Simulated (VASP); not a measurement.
Here is a VASP 6.6.1 calculation.

File INCAR:

```
PREC = Accurate
ENCUT = 520
EDIFF = 1E-6
ISMEAR = 0
SIGMA = 0.1
LREAL = F
LASPH = T
NELM = 150
ALGO = Normal
ISIF = 2
LWAVE = F
LCHARG = F
ISPIN = 2
MAGMOM = -0.03 0.31 0.31 0 0 0.01 0.01
LORBIT = 11
LMAXMIX = 4
GGA = PE
NBANDS = 41
```

KPOINTS

```
regular mesh
0
Gamma
  4 4 4
```

File POSCAR:

```
HfNb2Si2O2
1.0
   -2.6599253500      2.6599253500      4.3907317500
    2.6599253500     -2.6599253500      4.3907317500
    2.6599253500      2.6599253500     -4.3907317500
Hf Nb Si O
1 2 2 2
Direct
    0.0000000000      0.0000000000      0.0000000000
    0.7500000000      0.2500000000      0.5000000000
    0.2500000000      0.7500000000      0.5000000000
    0.5960189100      0.5960189100      0.0000000000
    0.4039810900      0.4039810900      0.0000000000
    0.7187697800      0.7187697800      0.0000000000
    0.2812302200      0.2812302200      0.0000000000
```

Potentials or basis: VASP PAW PBE potentials, release 64 (Hf_pv, Nb_sv, Si, O).

Run with:

```bash
$ cat potpaw_PBE.64/Hf_pv/POTCAR potpaw_PBE.64/Nb_sv/POTCAR potpaw_PBE.64/Si/POTCAR potpaw_PBE.64/O/POTCAR > POTCAR
$ mpirun -np 1 vasp_std > vasp.out
```

Question: What does it give for the largest force?

Answer: 87.373 eV/Å.

Question: Estimate the site moments.

Answer: Hf -0.01; Nb +0.10; Si +0.00; O +0.00 μB.

Question: Predict the net moment.

Answer: 0.29 μB per cell.

Stress tensor (GPa, compression positive):
```
-14.27   0.00   0.00
  0.00 -14.27   0.00
  0.00   0.00 271.59
```

Caveat: atoms lie so close that the PAW spheres overlap strongly, which falsifies energies and pressures; the stress differs along the axes, from -14 to 272 GPa; a moment this small can come from the mesh or the smearing; forces of over 1 eV/Å act on the atoms, so gaps and moduli don't describe the material at rest.

Time and hardware: the PBE single point behind this (7 atoms in its input) took 3.5 min of wall time on one MPI rank of Intel Xeon Platinum 8488C (Sapphire Rapids). The host was shared with other jobs, which can slow a run.
